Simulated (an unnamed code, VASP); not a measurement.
**Two plane-wave programs on Y**

```
Y
1.0
     0.00000    2.53114    2.53162
     2.53094    0.00000    2.53162
     2.53094    2.53114    0.00000
Y
1
Direct
  0.00000 0.00000 0.00000
```

Alike in both runs: functional PBE; k mesh 20 × 20 × 20; occupations gaussian, width 0.1 eV; no spin polarisation.

The unnamed code relaxed the structure, and its values are those at the end. VASP's run is a single point on that final structure, the one shown.

|  | VASP | unnamed code |
| --- | --- | --- |
| version | VASP 6.6.1 | unnamed code |
| potentials or method | VASP PAW PBE potentials, release 64 (Y_sv) | scalar-relativistic, plane waves, PAW |
| plane-wave cutoff (eV) | 520 | 420 |
| valence electrons in the cell | 11 | 11 |

|  | VASP | unnamed code | unnamed code less VASP |
| --- | --- | --- | --- |
| gap on the k mesh at the Fermi level (eV) | none | none | - |
| pressure (GPa) | -0.1 | 0.0 | +0.11 |

A gap of «none» marks a metal or a gap that the smearing closes.

How long it took:

- unnamed code: 7.3 min of wall time on 1 thread of an Intel Xeon at 2.5 GHz (Skylake/Cascade Lake), started by `dft run input.yaml --threads 1 --pin off --max-ram 2560MiB --backend cpu --events-out ev --progress --plain --runs-dir out`.

Each run was timed once on a host shared with other jobs, which can slow it. The unnamed code's time covers its whole relaxation, of 10 steps. The unnamed code was a development build. These times show the scale of the cost.
